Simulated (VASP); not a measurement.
# GaN: single point with PBE exchange alone

The system is GaN.

```xyz
4
Lattice="3.2218 0.0000 0.0000 -1.6109 2.7902 0.0000 0.0000 0.0000 5.2340" Properties=species:S:1:pos:R:3 pbc="T T T"
Ga    1.6109    0.9301    2.6170
Ga    0.0000    1.8601    0.0000
N     1.6109    0.9301    4.5797
N     0.0000    1.8601    1.9627
```

```json
{
  "Program": "VASP 6.6.1",
  "Task": "single point",
  "Functional": "PBE exchange alone",
  "Potentials or basis": "VASP PAW PBE potentials, release 64 (Ga_d, N_h)",
  "Cutoff": "1330 eV",
  "k mesh": "10 × 10 × 5",
  "Occupations": "fermi-dirac, width 0.05 eV",
  "Spin": "no spin polarisation"
}
```

| Property | Result |
| --- | --- |
| Pressure | 18.6 GPa |
| Largest force | 0.121 eV/Å |
| Band gap on the k mesh | 1.79 eV |

Forces on the atoms (eV/Å):
```
Ga   0.000  0.000 -0.121
Ga   0.000  0.000 -0.121
N    0.000  0.000  0.121
N    0.000  0.000  0.121
```

Stress tensor (GPa, compression positive):
```
17.76  0.00  0.00
 0.00 17.76  0.00
 0.00  0.00 20.23
```

Levels at points of the mesh, in eV from the valence-band top:
```
           k point  band 14  band 15  band 16  band 17  band 18  band 19  band 20  band 21  band 22  band 23
(0.00, 0.00, 0.00)    -1.01    -1.01    -0.06     0.00     0.00     1.79     4.09     9.17     9.71     9.71
(0.50, 0.00, 0.00)    -5.14    -4.05    -2.63    -2.10    -0.94     5.12     5.41     6.13     8.33    10.24
```

It took 3 min on 1 thread of Intel(R) Xeon(R) Platinum 8259CL CPU @ 2.50GHz (Skylake/Cascade Lake) (shared host), peak memory 0.4 GiB.

Caveat: the cell stands under pressure.
